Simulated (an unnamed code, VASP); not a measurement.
Ca: VASP beside the unnamed code

File INCAR:

```
SYSTEM = Ca
PREC = Accurate
ENCUT = 520
EDIFF = 1E-6
ISMEAR = 0
SIGMA = 0.15
LREAL = .False.
LASPH = .True.
NELM = 100
ALGO = Normal
ISIF = 2
LWAVE = .False.
LCHARG = .False.
GGA = PE
NBANDS = 11
```

The input KPOINTS:

```
Automatic mesh
0
Gamma
  14 14 14
  0 0 0
```

The input POSCAR:

```
Ca
1.0
    0.0000000000      2.5706640000      2.7942000000
    2.5706640000      0.0000000000      2.7942000000
    2.5706640000      2.5706640000      0.0000000000
Ca
1
Direct
    0.0000000000      0.0000000000      0.0000000000
```

Input for the unnamed code:

```yaml
crystal:
  lattice:
    - [0.0, 2.570664, 2.7942]
    - [2.570664, 0.0, 2.7942]
    - [2.570664, 2.570664, 0.0]
  atoms:
    - { symbol: Ca, position: [0.0, 0.0, 0.0] }
basis:
  ecutwfc: 420
kpoints:
  mp_grid: { grid: [14, 14, 14] }
hamiltonian:
  xc: pbe
scf:
  occupations: { method: gaussian, width: 0.15 }
output:
  forces: true
  stress: true
  eigenvalues: true
```

Change from the starting cell: strain -0.080 along x and y, +0.000 along z, atoms carried along.

Alike in both runs: task single point; functional PBE; k mesh 14 × 14 × 14; occupations gaussian, width 0.15 eV; no spin polarisation.

```csv
,VASP,unnamed code
version,VASP 6.6.1,unnamed code
potentials or method,"VASP PAW PBE potentials, release 64 (Ca_sv)","scalar-relativistic, plane waves, PAW"
plane-wave cutoff (eV),520,420
valence electrons in the cell,10,10
```

```tsv
	VASP	unnamed code	unnamed code less VASP
gap on the k mesh at the Fermi level (eV)	none	none	-
pressure (GPa)	2.8	2.8	-0.01
traceless stress, the component that is largest in VASP (GPa)	-0.65	-0.65	0.000
```

A gap of «none» marks a metal or a gap that the smearing closes. The functional is the same, so the differences come from potentials, cutoffs and numerics.

Cost of the runs:

|  | VASP | unnamed code |
| --- | --- | --- |
| wall time | not given | 4.2 s |
| run on | 1 core | 1 thread |
| processor | Intel Xeon Platinum 8559C (Emerald Rapids) | Arm Neoverse V1 |
| launch command | `mpirun -np 1 vasp_std > vasp.out` | `dft run input.yaml --threads 1 --pin off --max-ram 2560MiB --backend cpu --events-out ev --progress --plain --runs-dir out` |

Each time is that of a single run on a shared host, so it is rough. A run may also have computed things that aren't shown. The unnamed code was a development build. These times show the scale of the cost.
